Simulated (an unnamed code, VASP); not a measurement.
**C: VASP beside the unnamed code**

INCAR

```
SYSTEM = C
  ALGO = Normal
  EDIFF = 1E-6
  ENCUT = 520
  GGA = PE
  ISIF = 2
  ISMEAR = 0
  IVDW = 12
  LASPH = .TRUE.
  LCHARG = .FALSE.
  LREAL = .FALSE.
  LWAVE = .FALSE.
  NBANDS = 16
  NELM = 80
  PREC = Accurate
  SIGMA = 0.15
```

Contents of KPOINTS:

```
k-points
0
G
  22 22 8
  0 0 0
```

File POSCAR:

```
C
1.0
    1.2327689981     -2.0060973496      0.0000000000
    1.2327689981      2.0060973496      0.0000000000
    0.0000000000      0.0000000000      6.7989836842
C
4
Direct
    0.0833101797      0.9166898203      0.7500000000
    0.5833101797      0.4166898203      0.2500000000
    0.9166898203      0.0833101797      0.2500000000
    0.4166898203      0.5833101797      0.7500000000
```

Input for the unnamed code:

```yaml
crystal:
  lattice:
    - [1.2327689981, -2.0060973496, 0.0]
    - [1.2327689981, 2.0060973496, 0.0]
    - [0.0, 0.0, 6.7989836842]
  atoms:
    - { symbol: C, position: [0.0833101797, 0.9166898203, 0.75] }
    - { symbol: C, position: [0.5833101797, 0.4166898203, 0.25] }
    - { symbol: C, position: [0.9166898203, 0.0833101797, 0.25] }
    - { symbol: C, position: [0.4166898203, 0.5833101797, 0.75] }
basis:
  ecutwfc: 420
kpoints:
  mp_grid: { grid: [22, 22, 8] }
hamiltonian:
  xc: pbe
  dispersion: d3bj
scf:
  occupations: { method: gaussian, width: 0.15 }
output:
  forces: true
  stress: true
  eigenvalues: true
```

Change from the starting cell: strain -0.0600 x Voigt [0, 1, 0, 0, 0, 0], atoms carried along.

Alike in both runs: task single point; functional PBE; dispersion D3(BJ); k mesh 22 × 22 × 8; occupations gaussian, width 0.15 eV; no spin polarisation.

|  | VASP | unnamed code |
| --- | --- | --- |
| version | VASP 6.6.1 | unnamed code |
| potentials or method | VASP PAW PBE potentials, release 64 (C) | scalar-relativistic, plane waves, PAW |
| plane-wave cutoff (eV) | 520 | 420 |
| valence electrons in the cell | 16 | 16 |

```tsv
	VASP	unnamed code	unnamed code less VASP
gap on the k mesh at the Fermi level (eV)	none	none	-
pressure (GPa)	32.6	32.1	-0.45
traceless stress, the component that is largest in VASP (GPa)	50.21	49.85	-0.358
rms of the force components (eV/Å)	0.804	0.800	-0.0037
```

Atom by atom the forces differ by 0.004 eV/Å (rms over components). A gap of «none» marks a metal or a gap that the smearing closes. Both programs put the cell under a high pressure, so it lies far from rest at this level.

Run times:

|  | VASP | unnamed code |
| --- | --- | --- |
| wall time | not given | 5.5 s |
| run on | 1 core | 1 thread |
| processor | AMD EPYC 7R13 | AMD EPYC 9R45 (Zen 5) |
| launch command | `mpirun -np 1 vasp_std > vasp.out` | `dft run input.yaml --threads 1 --pin off --max-ram 2560MiB --backend cpu --events-out ev --progress --plain --runs-dir out` |

Each time is that of a single run on a host shared with other jobs, which can slow it. A run may also have computed things that aren't shown. The unnamed code was a development build. These times show the scale of the cost.
